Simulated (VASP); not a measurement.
Wanted: the native input for a VASP 6.6.1 run.

```yaml
Task: single point
Functional: PBE
Potentials_or_basis: VASP PAW PBE potentials, release 64 (Zr_sv)
Cutoff: 520 eV
k_mesh: 16 × 16 × 16
Occupations: fermi-dirac, width 0.05 eV
Spin: no spin polarisation
Dipole_correction: no
Further_INCAR_settings: ALGO = Normal; EDIFF = 1e-06; NBANDS = 12
```

The structure of Zr lies in POSCAR:

```
Zr
1.0
   -1.7874363924      1.7874363924      1.7874363924
    1.7874363924     -1.7874363924      1.7874363924
    1.7874363924      1.7874363924     -1.7874363924
Zr
1
Direct
    0.0000000000      0.0000000000      0.0000000000
```

This isn't the form of Zr at room conditions, which is hcp.

One way to write it, as run:

INCAR

```
  PREC = Accurate
  ENCUT = 520
  EDIFF = 1E-6
  ISMEAR = -1
  SIGMA = 0.05
  LREAL = False
  LASPH = True
  NELM = 100
  ALGO = Normal
  ISIF = 2
  LWAVE = False
  LCHARG = False
  GGA = PE
  NBANDS = 12
```

KPOINTS

```
regular mesh
0
Gamma
  16 16 16
```

Potentials or basis: VASP PAW PBE potentials, release 64 (Zr_sv).

Command:

```bash
$ cat potpaw_PBE.64/Zr_sv/POTCAR > POTCAR
$ mpirun -np 1 vasp_std > vasp.out
```

It gave:

```
Pressure               : 0.0 GPa
Band gap on the k mesh : zero (bands 6 and 7 overlap by 1.88 eV)
```

It took 29 s on 1 thread of Intel Xeon 8259CL, on a shared host, peak memory 0.17 GiB.
